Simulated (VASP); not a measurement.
# P3N2 (P-62m) in VASP: notebook

Runs on P3N2. Level: PBE. Tasks: single point, relaxation of cell and atoms.

Everything below comes from runs of VASP 6.6.1. Logs are shortened: lines on timing, memory, paths and dates and some standing lists are left out, and cuts for length are marked.

**1. The cell of the first run**

It takes space group P-62m (No. 189, hexagonal). The conventional cell has a = 4.948 Å, b = 4.948 Å, c = 2.798 Å, α = 90.00°, β = 90.00°, γ = 120.00°. P (site symmetry m2m) has 2 N at 1.76 Å within 2.3 Å. Within 2.3 Å of N (site symmetry -6) lie 3 P at 1.76 Å.

The cell was generated, and may not be a known phase.

**2. Single point, PBE**

INCAR reads:

```
SYSTEM = P3N2
PREC = Accurate ; ENCUT = 520
EDIFF = 1E-6 ; ISMEAR = 0
SIGMA = 0.1 ; LREAL = .FALSE.
LASPH = .TRUE. ; NELM = 80
ALGO = Normal ; ISIF = 2
LWAVE = .FALSE. ; LCHARG = .TRUE.
GGA = PE ; LELF = .TRUE.
LVHAR = .TRUE. ; NBANDS = 20
```

KPOINTS reads:

```
Automatic mesh
0
G
  12 12 14
  0 0 0
```

POSCAR reads:

```
P3N2
1.0
    4.9481569030      0.0000000000      0.0000000000
   -2.4740784515      4.2852295799      0.0000000000
    0.0000000000      0.0000000000      2.7977823241
P N
3 2
Direct
    0.0000000000      0.2906772652      0.5000000000
    0.7093227348      0.7093227348      0.5000000000
    0.2906772652      0.0000000000      0.5000000000
    0.3333333333      0.6666666667      0.5000000000
    0.6666666667      0.3333333333      0.5000000000
```

Potentials or basis: VASP PAW PBE potentials, release 64 (P, N).

Launch:

```
cat potpaw_PBE.64/P/POTCAR potpaw_PBE.64/N/POTCAR > POTCAR
mpirun -np 1 vasp_std > vasp.out
```

OUTCAR:

```text
SYSTEM = P3N2
   PREC = Accurate
   ENCUT = 520
   EDIFF = 1E-6
   ISMEAR = 0
   LREAL = .FALSE.
   LASPH = .TRUE.
   NELM = 80
   ISIF = 2
   GGA = PE

 ion  position               nearest neighbor table
   1  0.000  0.291  0.500-   5 1.76   4 1.76   2 2.49   3 2.49
   2  0.709  0.709  0.500-   5 1.76   4 1.76   1 2.49   3 2.49
   3  0.291  0.000  0.500-   4 1.76   5 1.76   1 2.49   2 2.49
   4  0.333  0.667  0.500-   3 1.76   1 1.76   2 1.76
   5  0.667  0.333  0.500-   1 1.76   3 1.76   2 1.76

  LATTYP: Found a hexagonal cell.
 ALAT       =     4.9481569030
 C/A-ratio  =     0.5654190801

  Lattice vectors:

 A1 = (   4.9481569030,   0.0000000000,   0.0000000000)
 A2 = (  -2.4740784515,   4.2852295799,   0.0000000000)
 A3 = (   0.0000000000,   0.0000000000,   2.7977823241)

Analysis of symmetry for initial positions (statically):
=====================================================================
 Subroutine PRICEL returns:
 Original cell was already a primitive cell.

 Routine SETGRP: Setting up the symmetry group for a
 hexagonal supercell.

 Subroutine GETGRP returns: Found 12 space group operations
 (whereof 12 operations were pure point group operations)
 out of a pool of 24 trial point group operations.

The static configuration has the point symmetry D_3h.

Analysis of symmetry for dynamics (positions and initial velocities):
=====================================================================
 Subroutine PRICEL returns:
 Original cell was already a primitive cell.

 Routine SETGRP: Setting up the symmetry group for a
 hexagonal supercell.

 Subroutine GETGRP returns: Found 12 space group operations
 (whereof 12 operations were pure point group operations)
 out of a pool of 24 trial point group operations.

The dynamic configuration has the point symmetry D_3h.

 Subroutine INISYM returns: Found 12 space group operations
 (whereof 12 operations are pure point group operations),
 and found     1 'primitive' translations

----------------------------------------------------------------------------------------

                                     Primitive cell

  volume of cell :      59.3241

  direct lattice vectors                    reciprocal lattice vectors
     4.948156903  0.000000000  0.000000000     0.202095451  0.116679863  0.000000000
    -2.474078452  4.285229580  0.000000000     0.000000000  0.233359726  0.000000000
     0.000000000  0.000000000  2.797782324     0.000000000  0.000000000  0.357425948

  length of vectors
     4.948156903  4.948156903  2.797782324     0.233359726  0.233359726  0.357425948

  position of ions in fractional coordinates (direct lattice)
     0.000000000  0.290677265  0.500000000
     0.709322735  0.709322735  0.500000000
     0.290677265  0.000000000  0.500000000
     0.333333333  0.666666667  0.500000000
     0.666666667  0.333333333  0.500000000

  ion indices of the primitive-cell ions
   primitive index   ion index
                 1           1
                 2           2
                 3           3
                 4           4
                 5           5

----------------------------------------------------------------------------------------

 KPOINTS: Automatic mesh

Automatic generation of k-mesh.
 Grid dimensions read from file:
 generate k-points for:   12   12   14

 Generating k-lattice:

  Cartesian coordinates                     Fractional coordinates (reciprocal lattice)
     0.016841288  0.009723322  0.000000000     0.083333333  0.000000000  0.000000000
     0.000000000  0.019446644  0.000000000     0.000000000  0.083333333  0.000000000
     0.000000000  0.000000000  0.025530425     0.000000000  0.000000000  0.071428571

  Length of vectors
     0.019446644  0.019446644  0.025530425

  Shift w.r.t. Gamma in fractional coordinates (k-lattice)
     0.000000000  0.000000000  0.000000000

 Subroutine IBZKPT returns following result:
 ===========================================

 Found    152 irreducible k-points:

 Following reciprocal coordinates:
            Coordinates               Weight
  0.000000  0.000000  0.000000      1.000000
  0.083333  0.000000  0.000000      6.000000
  0.166667 -0.000000  0.000000      6.000000
  0.250000 -0.000000  0.000000      6.000000
  0.333333 -0.000000  0.000000      6.000000
  0.416667 -0.000000  0.000000      6.000000
[... 16 lines left out ...]
  0.250000 -0.000000  0.071429     12.000000
  0.333333 -0.000000  0.071429     12.000000
 [... further k-points ...]
   k-points           NKPTS =    152   k-points in BZ     NKDIM =    152   number of bands    NBANDS=     20
   number of dos      NEDOS =    301   number of ions     NIONS =      5
   total plane-waves  NPLWV =  38400
   dimension x,y,z NGX =    40 NGY =   40 NGZ =   24
   dimension x,y,z NGXF=    80 NGYF=   80 NGZF=   48
   ions per type =               3   2
   NGX,Y,Z   is equivalent  to a cutoff of  13.44, 13.44, 14.26 a.u.
   NGXF,Y,Z  is equivalent  to a cutoff of  26.88, 26.88, 28.52 a.u.
 SYSTEM =  P3N2
   PREC   = accura    normal or accurate (medium, high low for compatibility)
   ISTART =      0    job   : 0-new  1-cont  2-samecut
   ICHARG =      2    charge: 1-file 2-atom 10-const
   ISPIN  =      1    spin polarized calculation?
   LNONCOLLINEAR =      F non collinear calculations
   LSORBIT =      F    spin-orbit coupling
   LASPH  =      T    aspherical Exc in radial PAW
   ENCUT  =  520.0 eV  38.22 Ry    6.18 a.u.   9.20  9.20  5.20*2*pi/ulx,y,z
   NELM   =     80;   NELMIN=  2; NELMDL= -5     # of ELM steps
   EDIFF  = 0.1E-05   stopping-criterion for ELM
   LREAL  =      F    real-space projection
   EDIFFG = 0.1E-04   stopping-criterion for IOM
   NSW    =      0    number of steps for IOM
   IBRION =     -1    ionic relax: 0-MD 1-quasi-New 2-CG
   NFREE  =      0    steps in history (QN), initial steepest desc. (CG)
   ISIF   =      2    stress and relaxation
   ISYM   =      2    0-nonsym 1-usesym 2-fastsym
   POTIM  = 0.5000    time-step for ionic-motion
   TEBEG  =    0.0;   TEEND  =   0.0 temperature during run
   PSTRESS=    0.0 pullay stress
   NELECT =      25.0000    total number of electrons
   NUPDOWN=      -1.0000    fix difference up-down
   EMIN   =  10.00;   EMAX   =-10.00  energy-range for DOS
   EFERMI =   0.00;   METHOD = LEGACY
   ISMEAR =     0;   SIGMA  =   0.10  broadening in eV -4-tet -1-fermi 0-gaus
   EFERMI_NEDOS =   21; number of points for ismear=-14 and -15
   IALGO  =     38    algorithm
   IMIX   =      4    mixing-type and parameters
     AMIX     =   0.40;   BMIX     =  1.00
     AMIX_MAG =   1.60;   BMIX_MAG =  1.00
  volume/ion in A,a.u.               =      11.86        80.07
  Fermi-wavevector in a.u.,A,eV,Ry     =   1.227376  2.319405 20.496526  1.506452
  Thomas-Fermi vector in A             =   2.362342
   LORBIT       =      0    0 simple, 1 ext, 2 COOP (PROOUT), +10 PAW based schemes
   GGA     = PE    functional components
   LHFCALC =     F    Hartree Fock is set to
   AEXX    =    0.0000 exact exchange contribution
   IVDW    =     0    specifies the selected vdW correction
   LEPSILON=     F    determine dielectric tensor
   LRPA    =     F    only Hartree local field effects (RPA)
 non-spin polarized calculation
 Gauss-broadening in eV      SIGMA  =   0.10
  energy-cutoff  :      520.00
  volume of cell :       59.32
 maximum number of plane-waves:      1620
 NGX is ok and might be reduce to    40

 number of electron      25.0000001 magnetization

 Free energy of the ion-electron system (eV)
  ---------------------------------------------------
  ext. energy  EPLUGINS =         0.00000000
  ---------------------------------------------------
  free energy    TOTEN  =       -31.06687955 eV

  energy without entropy =      -31.05763810  energy(sigma->0) =      -31.06225883

 E-fermi :   8.8063     XC(G=0): -11.2151

 val. band max:        8.7998468574   @ k =   0.2500   0.1667   0.2857
 cond. band min:       8.8188458984   @ k =   0.5000  -0.0000   0.1429
 fundamental gap:      0.0189990410
 Fermi energy:         8.8063162195

 k-point     1 :       0.0000    0.0000    0.0000
  band No.  band energies     occupation
      1     -11.4421      2.00000
      2      -8.4223      2.00000
      3      -3.8312      2.00000
      4      -3.8312      2.00000
      5      -2.0747      2.00000
      6      -0.8210      2.00000
[... 12 lines left out ...]
     19      13.3851      0.00000
     20      15.8256      0.00000

 k-point     2 :       0.0833    0.0000    0.0000
  band No.  band energies     occupation
      1     -11.4063      2.00000
      2      -8.4923      2.00000
      3      -3.9861      2.00000
      4      -3.8041      2.00000
      5      -2.1633      2.00000
      6      -0.6928      2.00000
[... 12 lines left out ...]
     19      13.6058      0.00000
     20      15.9145      0.00000

 k-point     3 :       0.1667   -0.0000    0.0000
  band No.  band energies     occupation
      1     -11.3006      2.00000
      2      -8.6865      2.00000
      3      -4.3477      2.00000
      4      -3.7748      2.00000
      5      -2.1562      2.00000
      6      -0.3589      2.00000
[... 12 lines left out ...]
     19      14.0939      0.00000
     20      16.1833      0.00000

 k-point     4 :       0.2500   -0.0000    0.0000
  band No.  band energies     occupation
      1     -11.1311      2.00000
      2      -8.9677      2.00000
      3      -4.7444      2.00000
      4      -3.8111      2.00000
      5      -1.8777      2.00000
      6       0.0841      2.00000
[... 12 lines left out ...]
     19      14.6807      0.00000
     20      16.5675      0.00000

 k-point     5 :       0.3333   -0.0000    0.0000
  band No.  band energies     occupation
      1     -10.9118      2.00000
      2      -9.2905      2.00000
      3      -5.0701      2.00000
      4      -3.8884      2.00000
      5      -1.3881      2.00000
      6       0.5414      2.00000
[... 12 lines left out ...]
     19      15.1628      0.00000
     20      16.3404      0.00000

 k-point     6 :       0.4167   -0.0000    0.0000
  band No.  band energies     occupation
      1     -10.6798      2.00000
      2      -9.5942      2.00000
      3      -5.2776      2.00000
      4      -3.9539      2.00000
      5      -0.8363      2.00000
      6       0.9053      2.00000
[... 12 lines left out ...]
     19      15.1423      0.00000
     20      16.2553      0.00000

 k-point     7 :       0.5000   -0.0000    0.0000
  band No.  band energies     occupation
      1     -10.5552      2.00000
      2      -9.7444      2.00000
      3      -5.3483      2.00000
      4      -3.9784      2.00000
      5      -0.5373      2.00000
      6       1.0537      2.00000
[... 12 lines left out ...]
     19      14.9436      0.00000
     20      16.5910      0.00000
[... 277 lines left out ...]
 k-point    20 :       0.0000    0.0000    0.0714
  band No.  band energies     occupation
      1     -11.3970      2.00000
      2      -8.3921      2.00000
      3      -3.7759      2.00000
      4      -3.7759      2.00000
      5      -2.0181      2.00000
      6      -0.7784      2.00000
[... 12 lines left out ...]
     19      13.7938      0.00000
     20      16.5202      0.00000

 k-point    21 :       0.0833    0.0000    0.0714
  band No.  band energies     occupation
      1     -11.3612      2.00000
      2      -8.4616      2.00000
      3      -3.9295      2.00000
      4      -3.7491      2.00000
      5      -2.1093      2.00000
      6      -0.6509      2.00000
[... 12 lines left out ...]
     19      13.8973      0.00000
     20      16.5890      0.00000

 k-point    22 :       0.1667   -0.0000    0.0714
  band No.  band energies     occupation
      1     -11.2560      2.00000
      2      -8.6544      2.00000
      3      -4.2889      2.00000
      4      -3.7207      2.00000
      5      -2.1056      2.00000
      6      -0.3190      2.00000
[... 12 lines left out ...]
     19      14.3012      0.00000
     20      16.7888      0.00000

 k-point    23 :       0.2500   -0.0000    0.0714
  band No.  band energies     occupation
      1     -11.0872      2.00000
      2      -8.9337      2.00000
      3      -4.6838      2.00000
      4      -3.7576      2.00000
      5      -1.8299      2.00000
      6       0.1212      2.00000
[... 12 lines left out ...]
     19      14.9561      0.00000
     20      16.9325      0.00000

 k-point    24 :       0.3333   -0.0000    0.0714
  band No.  band energies     occupation
      1     -10.8688      2.00000
      2      -9.2544      2.00000
      3      -5.0085      2.00000
      4      -3.8354      2.00000
      5      -1.3435      2.00000
      6       0.5750      2.00000
[... 12 lines left out ...]
     19      15.5894      0.00000
     20      16.4392      0.00000

 [... further k-points ...]
[... 5 lines left out ...]
  --------------------------------------------------------------------------------------
  -------------------------------------------------------------------------------------
  Total       -0.4186548     -0.4186548     -0.0094532      0.0000000     -0.0000000      0.0000000
  in kB      -11.3066832    -11.3066832     -0.2553038      0.0000000     -0.0000000      0.0000000
  external PRESSURE =      -7.6228901 kB  Pullay stress =       0.0000000 kB

 VOLUME and BASIS-vectors are now :
 -----------------------------------------------------------------------------
  energy-cutoff  :      520.00
  volume of cell :       59.32
      direct lattice vectors                 reciprocal lattice vectors
     4.948156903  0.000000000  0.000000000     0.202095451  0.116679863  0.000000000
    -2.474078452  4.285229580  0.000000000     0.000000000  0.233359726  0.000000000
     0.000000000  0.000000000  2.797782324     0.000000000  0.000000000  0.357425948

 POSITION                                       TOTAL-FORCE (eV/Angst)
 -----------------------------------------------------------------------------------
     -0.71916      1.24562      1.39889        -0.053762      0.093118      0.000000
      1.75492      3.03961      1.39889        -0.053762     -0.093118     -0.000000
      1.43832      0.00000      1.39889         0.107523     -0.000000      0.000000
     -0.00000      2.85682      1.39889        -0.000000      0.000000      0.000000
      2.47408      1.42841      1.39889         0.000000      0.000000      0.000000
 -----------------------------------------------------------------------------------
    total drift:                               -0.000000     -0.000000      0.000000

  FREE ENERGIE OF THE ION-ELECTRON SYSTEM (eV)
  ---------------------------------------------------
  free  energy   TOTEN  =       -31.0668795541 eV

  energy  without entropy=      -31.0576381008  energy(sigma->0) =      -31.06225883
```

It took 60 s on 1 thread of Intel Xeon 6975P-C (Granite Rapids), shared host; peak memory 0.27 GiB.

What came out:

* Free energy: -31.0669 eV
* Pressure: -0.8 GPa
* Largest force: 0.108 eV/Å
* Band gap on the k mesh: zero (an odd number of electrons rules out a gap without spin polarisation)

Forces in eV/Å, atoms in the order of the input:
```
P   -0.054  0.093  0.000
P   -0.054 -0.093  0.000
P    0.108  0.000  0.000
N    0.000  0.000  0.000
N    0.000  0.000  0.000
```

Levels at points of the mesh, in eV from the Fermi level:
| k point | band 10 | band 11 | band 12 | band 13 | band 14 | band 15 | band 16 | band 17 |
| --- | --- | --- | --- | --- | --- | --- | --- | --- |
| (0.00, 0.00, 0.00) | -2.60 | -1.85 | 0.78 | 4.14 | 4.14 | 4.18 | 4.18 | 4.39 |
| (0.50, 0.00, 0.00) | -3.06 | -2.52 | -0.48 | 2.28 | 2.51 | 2.80 | 4.40 | 4.82 |
| (0.00, 0.00, 0.50) | -3.40 | -3.40 | -1.76 | -1.09 | -1.09 | 3.35 | 3.35 | 3.81 |
| (0.50, 0.00, 0.50) | -4.95 | -2.69 | -2.53 | -2.00 | 0.09 | 1.75 | 4.33 | 4.82 |

Caveat: an odd number of electrons without spin polarisation forces a metal; a magnetic or distorted state may lie lower.

**3. Relaxation of cell and atoms, PBE**

This run uses another cell than the first one, of 11.90 Å³/atom.

INCAR reads:

```
SYSTEM = P3N2
PREC = Accurate
ENCUT = 600
EDIFF = 1E-6
ISMEAR = 0
SIGMA = 0.1
LREAL = .FALSE.
LASPH = .TRUE.
NELM = 80
ALGO = Normal
ISIF = 3
LWAVE = .FALSE.
LCHARG = .FALSE.
GGA = PE
IBRION = 2
NSW = 100
EDIFFG = -0.01
```

KPOINTS reads:

```
regular mesh
0
G
  12 12 14
  0 0 0
```

POSCAR reads:

```
P3N2
1.0
    4.9050600044      0.0000000000      0.0000000000
   -2.4525300022      4.2479065709      0.0000000000
    0.0000000000      0.0000000000      2.8560398466
P N
3 2
Direct
    0.0000000000      0.2867411502      0.5000000000
    0.7132588498      0.7132588498      0.5000000000
    0.2867411502      0.0000000000      0.5000000000
    0.3333333333      0.6666666667      0.5000000000
    0.6666666667      0.3333333333      0.5000000000
```

Potentials or basis: VASP PAW PBE potentials, release 64 (P, N).

Launch:

```
cat potpaw_PBE.64/P/POTCAR potpaw_PBE.64/N/POTCAR > POTCAR
mpirun -np 1 vasp_std > vasp.out
```

It took 3.5 min on 1 thread of Intel Xeon 6975P-C (Granite Rapids), shared host; peak memory 0.3 GiB.

The run converged. Its results:

| Property | Result |
| --- | --- |
| Free energy | -31.0725 eV |
| Relaxed volume | 11.83 Å³/atom |
| Relaxed cell | a = 4.941 Å, b = 4.941 Å, c = 2.797 Å, α = 90.00°, β = 90.00°, γ = 120.00° |
| Space group after relaxing (to 0.1 Å) | P-62m (No. 189) |
| Energy gained by relaxing | 2.6 meV/atom |
| Ionic steps | 7 |
| Pressure after relaxing | 0.0 GPa |
| Band gap on the k mesh | zero (an odd number of electrons rules out a gap without spin polarisation) |

Forces in eV/Å, atoms in the order of the input:
```
P   -0.001  0.002  0.000
P   -0.001 -0.002  0.000
P    0.002  0.000  0.000
N    0.000  0.000  0.000
N    0.000  0.000  0.000
```

Step by step:
| step | energy change (eV) | largest force (eV/Å) | pressure (GPa) | volume (Å³) |
| --- | --- | --- | --- | --- |
| 1 | 0.0000 | 0.1298 | -0.31 | 59.51 |
| 2 | -0.0065 | 0.0747 | -0.09 | 59.31 |
| 3 | -0.0126 | 0.0285 | 0.50 | 58.87 |
| 4 | -0.0113 | 0.1378 | -0.93 | 59.27 |
| 5 | -0.0128 | 0.0220 | 0.07 | 58.99 |
| 6 | -0.0129 | 0.0106 | 0.02 | 59.07 |
| 7 | -0.0129 | 0.0023 | -0.02 | 59.13 |

Final structure:
```
P N
1.0
     4.94100    0.00000    0.00000
    -2.47050    4.27903    0.00000
     0.00000    0.00000    2.79656
P N
3 2
Direct
  0.00000 0.29117 0.50000
  0.70883 0.70883 0.50000
  0.29117 0.00000 0.50000
  0.33333 0.66667 0.50000
  0.66667 0.33333 0.50000
```

Levels at points of the mesh, in eV from the Fermi level:
```csv
k point,band 9,band 10,band 11,band 12,band 13,band 14,band 15,band 16
"(0.00, 0.00, 0.00)",-2.61,-2.61,-1.90,0.80,4.14,4.14,4.19,4.19
"(0.50, 0.00, 0.00)",-3.88,-3.11,-2.57,-0.47,2.29,2.51,2.80,4.40
"(0.00, 0.00, 0.50)",-4.96,-3.42,-3.42,-1.76,-1.10,-1.10,3.32,3.32
"(0.50, 0.00, 0.50)",-6.43,-4.97,-2.71,-2.51,-2.00,0.09,1.77,4.35
```

Caveat: an odd number of electrons without spin polarisation forces a metal; a magnetic or distorted state may lie lower.
